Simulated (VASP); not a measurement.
# Hf (P6/mmm) in VASP: single point with r2SCAN

Aim: the single point of Hf with r2SCAN.

Program: VASP 6.6.1. These are calculated values, not measurements. Logs are shortened: lines on timing, memory, paths and dates and some standing lists are left out, and cuts for length are marked.

### 1 The cell of the first run

It takes space group P6/mmm (No. 191, hexagonal). The conventional cell has a = 4.919 Å, b = 4.919 Å, c = 3.061 Å, α = 90.00°, β = 90.00°, γ = 120.00°. Hf (site symmetry -6m2) has 11 Hf at 2.84 to 3.23 Å within 3.7 Å. Within 4.0 Å of Hf (site symmetry 6/mmm) lie 14 Hf at 3.06 to 3.23 Å.

This isn't the form of Hf at room conditions, which is hcp.

### 2 Single point, r2SCAN

The input, POSCAR:

```
Hf
1.0
    4.9192156239      0.0000000000      0.0000000000
   -2.4596078119      4.2601656970      0.0000000000
    0.0000000000      0.0000000000      3.0610679587
Hf
3
Direct
    0.6666666667      0.3333333333      0.5000000000
    0.3333333333      0.6666666667      0.5000000000
    0.0000000000      0.0000000000      0.0000000000
```

The input, INCAR.step1:

```
SYSTEM = Hf
ALGO = Normal
EDIFF = 1E-5
ENCUT = 550
GGA = PE
GGA_COMPAT = .False.
ISMEAR = 0
LASPH = .True.
LCHARG = .False.
LREAL = .False.
LWAVE = .True.
NBANDS = 22
NELM = 120
PREC = Accurate
SIGMA = 0.1
```

The input, INCAR.step2:

```
SYSTEM = Hf
ALGO = Normal
EDIFF = 1E-6
ENCUT = 550
GGA_COMPAT = .False.
ISIF = 2
ISMEAR = 0
ISTART = 1
LASPH = .True.
LCHARG = .True.
LELF = .True.
LMIXTAU = .True.
LREAL = .False.
LVHAR = .True.
LWAVE = .False.
METAGGA = R2SCAN
NBANDS = 22
NELM = 120
PREC = Accurate
SIGMA = 0.1
```

The input, KPOINTS:

```
k-points
0
Gamma
  12 12 14
  0 0 0
```

Potentials or basis: VASP PAW PBE potentials, release 64 (Hf_pv).

Started as:

```bash
$ cat potpaw_PBE.64/Hf_pv/POTCAR > POTCAR
$ cp INCAR.step1 INCAR
$ mpirun -np 1 vasp_std > vasp.out
$ cp INCAR.step2 INCAR
$ mpirun -np 1 vasp_std > vasp.out
```

OUTCAR:

```text
SYSTEM = Hf
   EDIFF = 1E-6
   ENCUT = 550
   ISIF = 2
   ISMEAR = 0
   ISTART = 1
   LASPH = .True.
   LREAL = .False.
   METAGGA = R2SCAN
   NELM = 120
   PREC = Accurate

 ion  position               nearest neighbor table
   1  0.667  0.333  0.500-   2 2.84   2 2.84   2 2.84   3 3.23   3 3.23   3 3.23   3 3.23   3 3.23
                             3 3.23
   2  0.333  0.667  0.500-   1 2.84   1 2.84   1 2.84   3 3.23   3 3.23   3 3.23   3 3.23   3 3.23
                             3 3.23
   3  0.000  0.000  0.000-   1 3.23   2 3.23   1 3.23   2 3.23   2 3.23   2 3.23   1 3.23   1 3.23
                             1 3.23   1 3.23   2 3.23   2 3.23

  LATTYP: Found a hexagonal cell.
 ALAT       =     4.9192156239
 C/A-ratio  =     0.6222674899

  Lattice vectors:

 A1 = (   4.9192156239,   0.0000000000,   0.0000000000)
 A2 = (  -2.4596078119,   4.2601656970,   0.0000000000)
 A3 = (   0.0000000000,   0.0000000000,   3.0610679587)

Analysis of symmetry for initial positions (statically):
=====================================================================
 Subroutine PRICEL returns:
 Original cell was already a primitive cell.

 Routine SETGRP: Setting up the symmetry group for a
 hexagonal supercell.

 Subroutine GETGRP returns: Found 24 space group operations
 (whereof 24 operations were pure point group operations)
 out of a pool of 24 trial point group operations.

The static configuration has the point symmetry D_6h.

Analysis of symmetry for dynamics (positions and initial velocities):
=====================================================================
 Subroutine PRICEL returns:
 Original cell was already a primitive cell.

 Routine SETGRP: Setting up the symmetry group for a
 hexagonal supercell.

 Subroutine GETGRP returns: Found 24 space group operations
 (whereof 24 operations were pure point group operations)
 out of a pool of 24 trial point group operations.

The dynamic configuration has the point symmetry D_6h.

 Subroutine INISYM returns: Found 24 space group operations
 (whereof 24 operations are pure point group operations),
 and found     1 'primitive' translations

----------------------------------------------------------------------------------------

                                     Primitive cell

  volume of cell :      64.1498

  direct lattice vectors                    reciprocal lattice vectors
     4.919215624  0.000000000  0.000000000     0.203284441  0.117366327  0.000000000
[... 82 lines left out ...]
   ISPIN  =      1    spin polarized calculation?
   LNONCOLLINEAR =      F non collinear calculations
   LSORBIT =      F    spin-orbit coupling
   LASPH  =      T    aspherical Exc in radial PAW
   ENCUT  =  550.0 eV  40.42 Ry    6.36 a.u.   9.41  9.41  5.85*2*pi/ulx,y,z
   NELM   =    120;   NELMIN=  2; NELMDL=  0     # of ELM steps
   EDIFF  = 0.1E-05   stopping-criterion for ELM
   LREAL  =      F    real-space projection
   EDIFFG = 0.1E-04   stopping-criterion for IOM
   NSW    =      0    number of steps for IOM
   IBRION =     -1    ionic relax: 0-MD 1-quasi-New 2-CG
   NFREE  =      0    steps in history (QN), initial steepest desc. (CG)
   ISIF   =      2    stress and relaxation
   ISYM   =      2    0-nonsym 1-usesym 2-fastsym
   POTIM  = 0.5000    time-step for ionic-motion
   TEBEG  =    0.0;   TEEND  =   0.0 temperature during run
   PSTRESS=    0.0 pullay stress
   NELECT =      30.0000    total number of electrons
   NUPDOWN=      -1.0000    fix difference up-down
   EMIN   =  10.00;   EMAX   =-10.00  energy-range for DOS
   EFERMI =   0.00;   METHOD = LEGACY
   ISMEAR =     0;   SIGMA  =   0.10  broadening in eV -4-tet -1-fermi 0-gaus
   EFERMI_NEDOS =   21; number of points for ismear=-14 and -15
   IALGO  =     38    algorithm
   IMIX   =      4    mixing-type and parameters
     AMIX     =   0.40;   BMIX     =  1.00
     AMIX_MAG =   1.60;   BMIX_MAG =  1.00
  volume/ion in A,a.u.               =      21.38       144.30
  Fermi-wavevector in a.u.,A,eV,Ry     =   1.270721  2.401314 21.969754  1.614731
  Thomas-Fermi vector in A             =   2.403693
   LORBIT       =      0    0 simple, 1 ext, 2 COOP (PROOUT), +10 PAW based schemes
   METAGGA = R2SCAN    functional components
   LHFCALC =     F    Hartree Fock is set to
   AEXX    =    0.0000 exact exchange contribution
   IVDW    =     0    specifies the selected vdW correction
   LEPSILON=     F    determine dielectric tensor
   LRPA    =     F    only Hartree local field effects (RPA)
 non-spin polarized calculation
 Gauss-broadening in eV      SIGMA  =   0.10
  energy-cutoff  :      550.00
  volume of cell :       64.15
 maximum number of plane-waves:      1904
 NGX is ok and might be reduce to    40

 number of electron      30.0000003 magnetization

 Free energy of the ion-electron system (eV)
  ---------------------------------------------------
  ext. energy  EPLUGINS =         0.00000000
  ---------------------------------------------------
  free energy    TOTEN  =      -135.33912371 eV

  energy without entropy =     -135.32913706  energy(sigma->0) =     -135.33413039

 E-fermi :   4.9600     XC(G=0): -12.3872

 val. band max:        4.9542476111   @ k =   0.2500   0.0833   0.0714
 cond. band min:       4.9619343970   @ k =   0.5000   0.0000   0.1429
 fundamental gap:      0.0076867859
 Fermi energy:         4.9600291522

 k-point     1 :       0.0000    0.0000    0.0000
  band No.  band energies     occupation
      1     -26.8547      2.00000
      2     -26.8547      2.00000
      3     -26.8262      2.00000
      4     -26.8262      2.00000
      5     -26.3996      2.00000
      6     -26.1495      2.00000
[... 589 lines left out ...]
     21       8.5890      0.00000
     22       9.4770      0.00000

 [... further k-points ...]
[... 5 lines left out ...]
  --------------------------------------------------------------------------------------
  -------------------------------------------------------------------------------------
  Total        1.2697819      1.2697819      1.1961605      0.0000000      0.0000000     -0.0000000
  in kB       31.7135156     31.7135156     29.8747813      0.0000000      0.0000000     -0.0000000
  external PRESSURE =      31.1006042 kB  Pullay stress =       0.0000000 kB

 VOLUME and BASIS-vectors are now :
 -----------------------------------------------------------------------------
  energy-cutoff  :      550.00
  volume of cell :       64.15
      direct lattice vectors                 reciprocal lattice vectors
     4.919215624  0.000000000  0.000000000     0.203284441  0.117366327  0.000000000
    -2.459607812  4.260165697  0.000000000     0.000000000  0.234732654  0.000000000
     0.000000000  0.000000000  3.061067959     0.000000000  0.000000000  0.326683371

 POSITION                                       TOTAL-FORCE (eV/Angst)
 -----------------------------------------------------------------------------------
      2.45961      1.42006      1.53053        -0.000000      0.000000      0.000000
     -0.00000      2.84011      1.53053         0.000000      0.000000      0.000000
      0.00000      0.00000      0.00000        -0.000000     -0.000000      0.000000
 -----------------------------------------------------------------------------------
    total drift:                                0.000000     -0.000000      0.000000

  FREE ENERGIE OF THE ION-ELECTRON SYSTEM (eV)
  ---------------------------------------------------
  free  energy   TOTEN  =      -135.3391237111 eV

  energy  without entropy=     -135.3291370639  energy(sigma->0) =     -135.33413039
```

It took 18 min on 1 thread of Oxide Virtual Turin-like, shared host; peak memory 0.29 GiB.

What came out:

```
Free energy            : -135.3391 eV
Pressure               : 3.1 GPa
Band gap on the k mesh : zero (bands 15 and 16 overlap by 0.90 eV)
```

Stress tensor (GPa, compression positive):
```
3.17 0.00 0.00
0.00 3.17 0.00
0.00 0.00 2.99
```

Levels at points of the mesh, in eV from the Fermi level:
```
           k point  band 11  band 12  band 13  band 14  band 15  band 16  band 17  band 18  band 19  band 20
(0.00, 0.00, 0.00)    -2.67    -0.80    -0.80    -0.72    -0.72    -0.51     1.36     2.42     2.42     3.17
(0.50, 0.00, 0.00)    -4.79    -3.76    -0.51    -0.36    -0.34     0.22     0.98     1.04     1.77     3.28
(0.00, 0.00, 0.50)    -2.75    -2.75    -2.41    -2.12    -2.12     1.49     1.49     2.28     2.28     5.75
(0.50, 0.00, 0.50)    -3.14    -2.22    -1.56    -0.90    -0.89     0.56     0.72     1.24     1.87     3.79
```

Caveat: the cell stands under pressure; the PAW data sets were made with another functional, which shifts forces and pressure a little; spin-orbit coupling is left out, which moves the levels of the heavy elements.
